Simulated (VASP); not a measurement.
A run of VASP 6.6.1 is set up as follows.

File INCAR:

```
PREC     = Accurate       # precision mode
ENCUT    = 400            # plane-wave cutoff, eV
EDIFF    = 1E-6           # SCF threshold, eV
ISMEAR   = 0              # smearing method
SIGMA    = 0.01           # smearing width, eV
LREAL    = False          # projectors in reciprocal space
LASPH    = True           # aspherical terms in the spheres
NELM     = 120            # most SCF steps
ALGO     = Normal         # electronic algorithm
ISIF     = 2              # what is computed and relaxed
LWAVE    = False          # write WAVECAR
LCHARG   = True           # write CHGCAR
LDIPOL   = True         
IDIPOL   = 3            
DIPOL    = 0.5 0.5 0.500
GGA      = PE             # functional
IVDW     = 12             # dispersion correction
LELF     = True           # ELF
LVHAR    = True         
LVACPOTAV= True         
NBANDS   = 16             # bands
GGA_COMPAT= False        
NELMDL   = -8
```

The input KPOINTS:

```
Automatic mesh
0
Gamma
  9 9 1
```

POSCAR

```
GaSb
1.0
    4.5260000000      0.0000000000      0.0000000000
   -2.2630000000      3.9196309775      0.0000000000
    0.0000000000      0.0000000000     28.0000000000
Ga Sb
1 1
Direct
    0.3333333333      0.6666666667      0.5134821429
    0.6666666667      0.3333333333      0.4865178571
```

Potentials or basis: VASP PAW PBE potentials, release 64 (Ga_d, Sb).

Command:

```console
$ cat potpaw_PBE.64/Ga_d/POTCAR potpaw_PBE.64/Sb/POTCAR > POTCAR
$ mpirun -np 1 vasp_std > vasp.out
```

Task: What does it give for the band gap on the k mesh?

Result: 0.52 eV (least direct gap 0.55 eV).

Task: What does it give for the dispersion energy per atom?

Result: -0.128 eV.

Task: Estimate the largest force.

Result: 0.304 eV/Å.

Forces on the atoms (eV/Å):
```
Ga   0.000  0.000 -0.304
Sb   0.000  0.000  0.304
```

Caveat: semilocal functionals underestimate gaps, and a narrow one can read as zero; spin-orbit coupling is left out, which moves the levels of the heavy elements.

Cost: the PBE+D3(BJ) single point behind this (2 atoms in its input) needed 2.7 min (wall time) on one MPI rank of Intel Xeon 8481C. The host was shared, so the time is rough.
